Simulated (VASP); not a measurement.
# Si24CCl4F2 in VASP: notebook

The runs below take Si24CCl4F2 through single point, with PBE+D3(BJ).

Everything below comes from runs of VASP 6.6.1. Logs are shortened: lines on timing, memory, paths and dates and some standing lists are left out, and cuts for length are marked.

### Step 1. The cell of the first run

The cell holds a slab with vacuum, 31 atoms: a = 7.667 Å, b = 7.667 Å, c = 27.748 Å, α = 90.00°, β = 90.00°, γ = 90.00°.

### Step 2. Single point, PBE+D3(BJ)

Input file INCAR:

```
SYSTEM = Si24CCl4F2
  ALGO = Normal
  DIPOL = 0.5 0.5 0.472
  EDIFF = 1E-6
  ENCUT = 520
  GGA = PE
  GGA_COMPAT = .False.
  IDIPOL = 3
  ISIF = 2
  ISMEAR = 0
  IVDW = 12
  LASPH = .True.
  LCHARG = .True.
  LDIPOL = .True.
  LELF = .True.
  LREAL = Auto
  LVACPOTAV = .True.
  LVHAR = .True.
  LWAVE = .False.
  NBANDS = 92
  NELM = 120
  NELMDL = -8
  PREC = Accurate
  SIGMA = 0.05
```

Input file KPOINTS:

```
k-points
0
Gamma
  2 2 1
  0 0 0
```

Input file POSCAR:

```
Si24CCl4F2
1.0
    7.6671877233      0.0000000000      0.0000000000
    0.0000000000      7.6671877233      0.0000000000
    0.0000000000      0.0000000000     27.7482963703
Si Cl C F
24 4 1 2
Direct
    0.4065111020      0.2500000000      0.3577516928
    0.4065111020      0.7500000000      0.3577516928
    0.0934888980      0.2500000000      0.3577516928
    0.0934888980      0.7500000000      0.3577516928
    0.5000000000      0.5000000000      0.4065972180
    0.5000000000      0.0000000000      0.4065972180
    0.0000000000      0.5000000000      0.4065972180
    0.0000000000      0.0000000000      0.4065972180
    0.7502155182      0.4998214363      0.4511786385
    0.7495788089     -0.0002145730      0.4517731321
    0.2507710800      0.4998988936      0.4581675354
    0.2496933137     -0.0000990935      0.4595828911
    0.7546955302      0.7484139020      0.4990746094
    0.7545844032      0.2511783073      0.4990493352
    0.2473772808      0.7466860788      0.5088357834
    0.2473681162      0.2530792784      0.5088366710
   -0.0131443368      0.7339203485      0.5539882419
   -0.0132474328      0.2658841433      0.5539394355
    0.5116287561      0.7467096804      0.5525721610
    0.5116408494      0.2530539064      0.5525886761
    0.9169640370     -0.0000437134      0.5896622384
    0.9348031268      0.4998378944      0.6077613140
    0.6073837432     -0.0001393791      0.5892769819
    0.6448330510      0.4999000647      0.5837789099
    0.5027235466      0.2485810924      0.2883090012
    0.5027099325      0.7511536384      0.2883059878
   -0.0029400996      0.2491237214      0.2883243089
   -0.0029603620      0.7506927236      0.2883260462
    0.7593559140     -0.0005015998      0.6458367469
    0.7582272013     -0.1461459980      0.6743340528
    0.7578131176      0.1428269518      0.6750915795
```

Potentials or basis: VASP PAW PBE potentials, release 64 (Si, Cl, C, F).

Run with:

```
$ cat potpaw_PBE.64/Si/POTCAR potpaw_PBE.64/Cl/POTCAR potpaw_PBE.64/C/POTCAR potpaw_PBE.64/F/POTCAR > POTCAR
$ mpirun -np 1 vasp_std > vasp.out
```

OUTCAR:

```text
SYSTEM = Si24CCl4F2
   EDIFF = 1E-6
   ENCUT = 520
   GGA = PE
   ISIF = 2
   ISMEAR = 0
   IVDW = 12
   LASPH = .True.
   LREAL = Auto
   NELM = 120
   NELMDL = -8
   PREC = Accurate
 IVDW          = 12

 ion  position               nearest neighbor table
   1  0.407  0.250  0.358-  25 2.06   3 2.40   6 2.45   5 2.45
   2  0.407  0.750  0.358-  26 2.06   4 2.40   6 2.45   5 2.45
   3  0.093  0.250  0.358-  27 2.06   1 2.40   8 2.45   7 2.45
   4  0.093  0.750  0.358-  28 2.06   2 2.40   8 2.45   7 2.45
   5  0.500  0.500  0.407-   9 2.28  11 2.39   1 2.45   2 2.45
   6  0.500  0.000  0.407-  10 2.29  12 2.42   1 2.45   2 2.45
   7  0.000  0.500  0.407-   9 2.28  11 2.40   3 2.45   4 2.45
   8  0.000  0.000  0.407-  10 2.29  12 2.41   3 2.45   4 2.45
   9  0.750  0.500  0.451-   7 2.28   5 2.28  14 2.32  13 2.32
  10  0.750  1.000  0.452-   6 2.29   8 2.29  14 2.33  13 2.33
  11  0.251  0.500  0.458-  15 2.36  16 2.36   5 2.39   7 2.40
  12  0.250  1.000  0.460-  16 2.37  15 2.37   8 2.41   6 2.42
  13  0.755  0.748  0.499-   9 2.32  10 2.33  17 2.35  19 2.38  24 3.14
  14  0.755  0.251  0.499-   9 2.32  10 2.33  18 2.35  20 2.38  24 3.14
  15  0.247  0.747  0.509-  11 2.36  17 2.36  19 2.36  12 2.37
  16  0.247  0.253  0.509-  11 2.36  18 2.36  20 2.36  12 2.37
  17  0.987  0.734  0.554-  21 2.33  13 2.35  15 2.36  22 2.37
  18  0.987  0.266  0.554-  21 2.33  14 2.35  16 2.36  22 2.37
  19  0.512  0.747  0.553-  23 2.31  24 2.32  15 2.36  13 2.38
  20  0.512  0.253  0.553-  23 2.31  24 2.32  16 2.36  14 2.38
  21  0.917  1.000  0.590-  29 1.97  18 2.33  17 2.33  23 2.37
  22  0.935  0.500  0.608-  24 2.32  18 2.37  17 2.37
  23  0.607  1.000  0.589-  29 1.95  19 2.31  20 2.31  21 2.37
  24  0.645  0.500  0.584-  19 2.32  20 2.32  22 2.32  13 3.14  14 3.14
  25  0.503  0.249  0.288-   1 2.06
  26  0.503  0.751  0.288-   2 2.06
  27  0.997  0.249  0.288-   3 2.06
  28  0.997  0.751  0.288-   4 2.06
  29  0.759  0.999  0.646-  31 1.37  30 1.37  23 1.95  21 1.97
  30  0.758  0.854  0.674-  29 1.37
  31  0.758  0.143  0.675-  29 1.37

  LATTYP: Found a simple tetragonal cell.
 ALAT       =     7.6671877233
 C/A-ratio  =     3.6190970368

  Lattice vectors:

 A1 = (   7.6671877233,   0.0000000000,   0.0000000000)
 A2 = (   0.0000000000,   7.6671877233,   0.0000000000)
 A3 = (   0.0000000000,   0.0000000000,  27.7482963703)

Analysis of symmetry for initial positions (statically):
=====================================================================
 Subroutine PRICEL returns:
 Original cell was already a primitive cell.

 Routine SETGRP: Setting up the symmetry group for a
 simple tetragonal supercell.

 Subroutine GETGRP returns: Found  1 space group operations
 (whereof  1 operations were pure point group operations)
 out of a pool of 16 trial point group operations.

The static configuration has the point symmetry C_1 .

Analysis of symmetry for dynamics (positions and initial velocities):
=====================================================================
 Subroutine PRICEL returns:
 Original cell was already a primitive cell.

 Routine SETGRP: Setting up the symmetry group for a
 simple tetragonal supercell.

 Subroutine GETGRP returns: Found  1 space group operations
 (whereof  1 operations were pure point group operations)
 out of a pool of 16 trial point group operations.

The dynamic configuration has the point symmetry C_1 .

 Subroutine INISYM returns: Found  1 space group operations
 (whereof  1 operations are pure point group operations),
 and found     1 'primitive' translations

----------------------------------------------------------------------------------------

                                     Primitive cell

  volume of cell :    1631.2049

  direct lattice vectors                    reciprocal lattice vectors
     7.667187723  0.000000000  0.000000000     0.130425918  0.000000000  0.000000000
     0.000000000  7.667187723  0.000000000     0.000000000  0.130425918  0.000000000
     0.000000000  0.000000000 27.748296370     0.000000000  0.000000000  0.036038248

  length of vectors
     7.667187723  7.667187723 27.748296370     0.130425918  0.130425918  0.036038248

  position of ions in fractional coordinates (direct lattice)
     0.406511102  0.250000000  0.357751693
     0.406511102  0.750000000  0.357751693
     0.093488898  0.250000000  0.357751693
     0.093488898  0.750000000  0.357751693
     0.500000000  0.500000000  0.406597218
     0.500000000  0.000000000  0.406597218
[... 23 lines left out ...]
     0.758227201  0.853854002  0.674334053
     0.757813118  0.142826952  0.675091579

  ion indices of the primitive-cell ions
   primitive index   ion index
                 1           1
                 2           2
                 3           3
                 4           4
                 5           5
                 6           6
[... 23 lines left out ...]
                30          30
                31          31

----------------------------------------------------------------------------------------

 KPOINTS: k-points

Automatic generation of k-mesh.
 Grid dimensions read from file:
 generate k-points for:    2    2    1

 Generating k-lattice:

  Cartesian coordinates                     Fractional coordinates (reciprocal lattice)
     0.065212959  0.000000000  0.000000000     0.500000000  0.000000000  0.000000000
     0.000000000  0.065212959  0.000000000     0.000000000  0.500000000  0.000000000
     0.000000000  0.000000000  0.036038248     0.000000000  0.000000000  1.000000000

  Length of vectors
     0.065212959  0.065212959  0.036038248

  Shift w.r.t. Gamma in fractional coordinates (k-lattice)
     0.000000000  0.000000000  0.000000000

 Subroutine IBZKPT returns following result:
 ===========================================

 Found      4 irreducible k-points:

 Following reciprocal coordinates:
            Coordinates               Weight
  0.000000  0.000000  0.000000      1.000000
  0.500000  0.000000  0.000000      1.000000
  0.000000  0.500000  0.000000      1.000000
  0.500000  0.500000  0.000000      1.000000
   k-points           NKPTS =      4   k-points in BZ     NKDIM =      4   number of bands    NBANDS=     92
   number of dos      NEDOS =    301   number of ions     NIONS =     31
   total plane-waves  NPLWV = 756000
   dimension x,y,z NGX =    60 NGY =   60 NGZ =  210
   dimension x,y,z NGXF=   120 NGYF=  120 NGZF=  420
   ions per type =              24   4   1   2
   NGX,Y,Z   is equivalent  to a cutoff of  13.01, 13.01, 12.58 a.u.
   NGXF,Y,Z  is equivalent  to a cutoff of  26.02, 26.02, 25.16 a.u.
 SYSTEM =  Si24CCl4F2
   PREC   = accura    normal or accurate (medium, high low for compatibility)
   ISTART =      0    job   : 0-new  1-cont  2-samecut
   ICHARG =      2    charge: 1-file 2-atom 10-const
   ISPIN  =      1    spin polarized calculation?
   LNONCOLLINEAR =      F non collinear calculations
   LSORBIT =      F    spin-orbit coupling
   LASPH  =      T    aspherical Exc in radial PAW
   ENCUT  =  520.0 eV  38.22 Ry    6.18 a.u.  14.26 14.26 51.59*2*pi/ulx,y,z
   NELM   =    120;   NELMIN=  2; NELMDL= -8     # of ELM steps
   EDIFF  = 0.1E-05   stopping-criterion for ELM
   LREAL  =      T    real-space projection
   EDIFFG = 0.1E-04   stopping-criterion for IOM
   NSW    =      0    number of steps for IOM
   IBRION =     -1    ionic relax: 0-MD 1-quasi-New 2-CG
   NFREE  =      0    steps in history (QN), initial steepest desc. (CG)
   ISIF   =      2    stress and relaxation
   ISYM   =      2    0-nonsym 1-usesym 2-fastsym
   POTIM  = 0.5000    time-step for ionic-motion
   TEBEG  =    0.0;   TEEND  =   0.0 temperature during run
   PSTRESS=    0.0 pullay stress
   NELECT =     142.0000    total number of electrons
   NUPDOWN=      -1.0000    fix difference up-down
   EMIN   =  10.00;   EMAX   =-10.00  energy-range for DOS
   EFERMI =   0.00;   METHOD = LEGACY
   ISMEAR =     0;   SIGMA  =   0.05  broadening in eV -4-tet -1-fermi 0-gaus
   EFERMI_NEDOS =   21; number of points for ismear=-14 and -15
   IALGO  =     38    algorithm
   IMIX   =      4    mixing-type and parameters
     AMIX     =   0.40;   BMIX     =  1.00
     AMIX_MAG =   1.60;   BMIX_MAG =  1.00
  volume/ion in A,a.u.               =      52.62       355.09
  Fermi-wavevector in a.u.,A,eV,Ry     =   0.725551  1.371093  7.162442  0.526425
  Thomas-Fermi vector in A             =   1.816302
   LORBIT       =      0    0 simple, 1 ext, 2 COOP (PROOUT), +10 PAW based schemes
   GGA     = PE    functional components
   LHFCALC =     F    Hartree Fock is set to
   AEXX    =    0.0000 exact exchange contribution
   IVDW    =    12    specifies the selected vdW correction
   LEPSILON=     F    determine dielectric tensor
   LRPA    =     F    only Hartree local field effects (RPA)
 non-spin polarized calculation
 Gauss-broadening in eV      SIGMA  =   0.05
  energy-cutoff  :      520.00
  volume of cell :     1631.20
 maximum number of plane-waves:     43928
 NGX is ok and might be reduce to    60

 dipolmoment           0.000000      0.000000      0.000162 electrons x Angstroem

 number of electron     142.0000012 magnetization

 dipolmoment           0.000000      0.000000     -0.083760 electrons x Angstroem

 Free energy of the ion-electron system (eV)
  ---------------------------------------------------
  ext. energy  EPLUGINS =         0.00000000
  ---------------------------------------------------
  free energy    TOTEN  =      -153.75016448 eV

  energy without entropy =     -153.75005935  energy(sigma->0) =     -153.75011192

 E-fermi :  -1.2778     XC(G=0):  -3.9658

 val. band max:       -1.3884701297   @ k =   0.5000   0.0000   0.0000
 cond. band min:      -1.1671317867   @ k =   0.0000   0.0000   0.0000
 fundamental gap:      0.2213383430
 Fermi energy:        -1.2778009580

 k-point     1 :       0.0000    0.0000    0.0000
  band No.  band energies     occupation
      1     -28.4063      2.00000
      2     -27.0038      2.00000
      3     -17.4021      2.00000
      4     -17.2811      2.00000
      5     -17.2448      2.00000
      6     -17.1372      2.00000
[... 333 lines left out ...]
     82       1.2036      0.00000
     83       1.3817      0.00000
 [bands above 83 left out]

------------------------ aborting loop because EDIFF is reached ----------------------------------------

 Edisp (eV)   -6.74888

 E8    (eV) :    -2.8232

  FORCE on cell =-STRESS in cart. coord.  units (eV):
  Direction    XX          YY          ZZ          XY          YZ          ZX
  --------------------------------------------------------------------------------------
  -------------------------------------------------------------------------------------
  Total      -5.31811     2.19568    -6.74615     0.00198     0.00775    -0.00240
  in kB      -5.22347     2.15661    -6.62610     0.00195     0.00761    -0.00236
  external pressure =       -3.23 kB  Pullay stress =        0.00 kB

 VOLUME and BASIS-vectors are now :
 -----------------------------------------------------------------------------
  energy-cutoff  :      520.00
  volume of cell :     1631.20
      direct lattice vectors                 reciprocal lattice vectors
     7.667187723  0.000000000  0.000000000     0.130425918  0.000000000  0.000000000
     0.000000000  7.667187723  0.000000000     0.000000000  0.130425918  0.000000000
     0.000000000  0.000000000 27.748296370     0.000000000  0.000000000  0.036038248

 POSITION                                       TOTAL-FORCE (eV/Angst)
 -----------------------------------------------------------------------------------
      3.11680      1.91680      9.92700         0.597819      0.028649      1.135058
      3.11680      5.75039      9.92700         0.597436     -0.028871      1.134698
      0.71680      1.91680      9.92700        -0.597342      0.026232      1.125857
      0.71680      5.75039      9.92700        -0.597117     -0.025389      1.125894
      3.83359      3.83359     11.28238        -1.549925      0.000186     -1.272130
      3.83359      0.00000     11.28238        -1.577445     -0.001722     -1.052655
[... 23 lines left out ...]
      5.81347      6.54666     18.71162        -0.007703     -0.296437      0.208996
      5.81030      1.09508     18.73264        -0.004767      0.316930      0.206949
 -----------------------------------------------------------------------------------
    total drift:                               -0.000309     -0.000411      0.019384

  FREE ENERGIE OF THE ION-ELECTRON SYSTEM (eV)
  ---------------------------------------------------
  free  energy   TOTEN  =      -160.4990460577 eV

  energy  without entropy=     -160.4989409274  energy(sigma->0) =     -160.49899349

 vacuum level on the upper side and lower side of the slab         3.789         4.047
```

Run time: 35 min. Hardware: 1 thread of Intel Xeon Platinum 8259CL at 2.50GHz (Skylake/Cascade Lake), shared host; peak memory 1.6 GiB.

Results:

```yaml
Free_energy: -160.4990 eV
Largest_force: 2.033 eV/Å
Band_gap_on_the_k_mesh: 0.22 eV (least direct gap 0.35 eV)
Dispersion_energy_per_atom: -0.218 eV
```

Forces in eV/Å, atoms in the order of the input:
```
Si   0.598  0.029  1.135
Si   0.597 -0.029  1.135
Si  -0.597  0.026  1.126
Si  -0.597 -0.025  1.126
Si  -1.550  0.000 -1.272
Si  -1.577 -0.002 -1.053
Si   1.596 -0.001 -1.259
Si   1.532 -0.001 -1.074
Si  -0.006  0.001 -0.003
Si   0.002  0.002 -0.004
Si  -0.001 -0.001 -0.001
Si   0.002  0.000  0.006
Si   0.002  0.003 -0.005
Si   0.004 -0.002 -0.004
Si   0.001 -0.007 -0.006
Si   0.002  0.008 -0.006
Si   0.004  0.007 -0.005
Si   0.005 -0.007 -0.002
Si  -0.004 -0.001 -0.003
Si  -0.006  0.001 -0.006
Si  -0.022  0.006  0.022
Si   0.003 -0.001 -0.004
Si   0.009  0.005  0.006
Si  -0.011  0.000  0.003
Cl  -0.018  0.001  0.045
Cl  -0.018  0.000  0.045
Cl   0.019  0.000  0.043
Cl   0.019  0.001  0.043
C    0.026 -0.033 -0.446
F   -0.008 -0.296  0.209
F   -0.005  0.317  0.207
```

Levels at points of the mesh, in eV from the valence-band top:
| k point | band 69 | band 70 | band 71 | band 72 | band 73 | band 74 |
| --- | --- | --- | --- | --- | --- | --- |
| (0.00, 0.00, 0.00) | -0.63 | -0.49 | -0.19 | 0.22 | 0.76 | 0.94 |
| (0.50, 0.00, 0.00) | -0.59 | -0.38 | 0.00 | 0.35 | 1.25 | 1.27 |
| (0.00, 0.50, 0.00) | -1.09 | -0.82 | -0.72 | 0.57 | 1.44 | 1.45 |
| (0.50, 0.50, 0.00) | -1.08 | -0.55 | -0.44 | 0.74 | 1.43 | 1.48 |

### Step 3. Single point, PBE+D3(BJ)

Input file INCAR:

```
ALGO = Normal ; DIPOL = 0.5 0.5 0.472
EDIFF = 1E-6 ; ENCUT = 520
GGA = PE ; GGA_COMPAT = F
IDIPOL = 3 ; ISIF = 2
ISMEAR = 0 ; IVDW = 12
LASPH = T ; LCHARG = F
LDIPOL = T ; LREAL = Auto
LWAVE = F ; NBANDS = 92
NELM = 120 ; NELMDL = -8
PREC = Accurate ; SIGMA = 0.05
```

Input file KPOINTS:

```
k-points
0
Gamma
  2 2 1
```

POSCAR is that of step 2.

Potentials or basis: VASP PAW PBE potentials, release 64 (Si, Cl, C, F).

Run with:

```
$ cat potpaw_PBE.64/Si/POTCAR potpaw_PBE.64/Cl/POTCAR potpaw_PBE.64/C/POTCAR potpaw_PBE.64/F/POTCAR > POTCAR
$ mpirun -np 1 vasp_std > vasp.out
```

Wall time 62 min (1 thread of Oxide Virtual Turin-like, shared host); peak memory 1.6 GiB.

It converged, with:

```yaml
Free_energy: -160.4990 eV
Largest_force: 2.033 eV/Å
Band_gap_on_the_k_mesh: 0.22 eV (least direct gap 0.35 eV)
Dispersion_energy_per_atom: -0.218 eV
```

Forces in eV/Å, atoms in the order of the input:
```
Si   0.598  0.029  1.135
Si   0.597 -0.029  1.135
Si  -0.597  0.026  1.126
Si  -0.597 -0.025  1.126
Si  -1.550  0.000 -1.272
Si  -1.577 -0.002 -1.053
Si   1.596 -0.001 -1.259
Si   1.532 -0.001 -1.074
Si  -0.006  0.001 -0.003
Si   0.002  0.002 -0.004
Si  -0.001 -0.001 -0.001
Si   0.002  0.000  0.006
Si   0.002  0.003 -0.005
Si   0.004 -0.002 -0.004
Si   0.001 -0.007 -0.006
Si   0.002  0.008 -0.006
Si   0.004  0.007 -0.005
Si   0.005 -0.007 -0.002
Si  -0.004 -0.001 -0.003
Si  -0.006  0.001 -0.006
Si  -0.022  0.006  0.022
Si   0.003 -0.001 -0.004
Si   0.009  0.005  0.006
Si  -0.011  0.000  0.003
Cl  -0.018  0.001  0.045
Cl  -0.018  0.000  0.045
Cl   0.019  0.000  0.043
Cl   0.019  0.001  0.043
C    0.026 -0.033 -0.446
F   -0.008 -0.296  0.209
F   -0.005  0.317  0.207
```

Levels at points of the mesh, in eV from the valence-band top:
| k point | band 68 | band 69 | band 70 | band 71 | band 72 | band 73 | band 74 | band 75 |
| --- | --- | --- | --- | --- | --- | --- | --- | --- |
| (0.00, 0.00, 0.00) | -1.04 | -0.63 | -0.49 | -0.19 | 0.22 | 0.76 | 0.94 | 1.02 |
| (0.50, 0.00, 0.00) | -0.91 | -0.59 | -0.38 | 0.00 | 0.35 | 1.25 | 1.27 | 1.34 |
| (0.00, 0.50, 0.00) | -1.11 | -1.09 | -0.82 | -0.72 | 0.57 | 1.44 | 1.45 | 1.73 |
| (0.50, 0.50, 0.00) | -1.34 | -1.08 | -0.55 | -0.44 | 0.74 | 1.43 | 1.48 | 1.79 |
